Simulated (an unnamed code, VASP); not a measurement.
Two plane-wave programs on Pd

```
Pd
1.0
     1.35951    2.35474    0.00000
     0.00000    0.00000    4.56653
     4.07853   -2.35474    0.00000
Pd
4
Cartesian
  4.0785 -0.7849 1.1416
  1.3595 -0.7849 1.1416
  1.3595 0.7849 3.4249
  4.0785 0.7849 3.4249
```

Alike in both runs: functional PBEsol; k mesh 16 × 10 × 10; occupations gaussian, width 0.1 eV; no spin polarisation.

The unnamed code relaxed the structure, and its values are those at the end. VASP's run is a single point on that final structure, the one shown.

|  | VASP | unnamed code |
| --- | --- | --- |
| version | VASP 6.6.1 | unnamed code |
| potentials or method | VASP PAW PBE potentials, release 64 (Pd) | scalar-relativistic, plane waves, PAW |
| plane-wave cutoff (eV) | 500 | 420 |
| valence electrons in the cell | 40 | 72 |

```tsv
	VASP	unnamed code	unnamed code less VASP
gap on the k mesh at the Fermi level (eV)	none	none	-
pressure (GPa)	-0.3	0.0	+0.28
```

VASP's potentials were made for PBE, not for PBEsol. A gap of «none» marks a metal or a gap that the smearing closes. VASP's potentials hold 40 valence electrons a cell and the unnamed code's 72, so a difference there can come from the potentials and not from the codes.

How long it took:

|  | unnamed code | VASP |
| --- | --- | --- |
| wall time | 73 s | not given |
| run on | 1 thread | 1 core |
| processor | Arm Neoverse V2 | virtual AMD Turin |
| launch command | `dft run input.yaml --threads 1 --pin off --max-ram 2560MiB --backend cpu --events-out ev --progress --plain --runs-dir out` | `mpirun -np 1 vasp_std > vasp.out` |

Each time is that of a single run on a host shared with other jobs, which can slow it. The unnamed code's time covers its whole relaxation, of 2 steps. The unnamed code was a development build. These times show the scale of the cost.
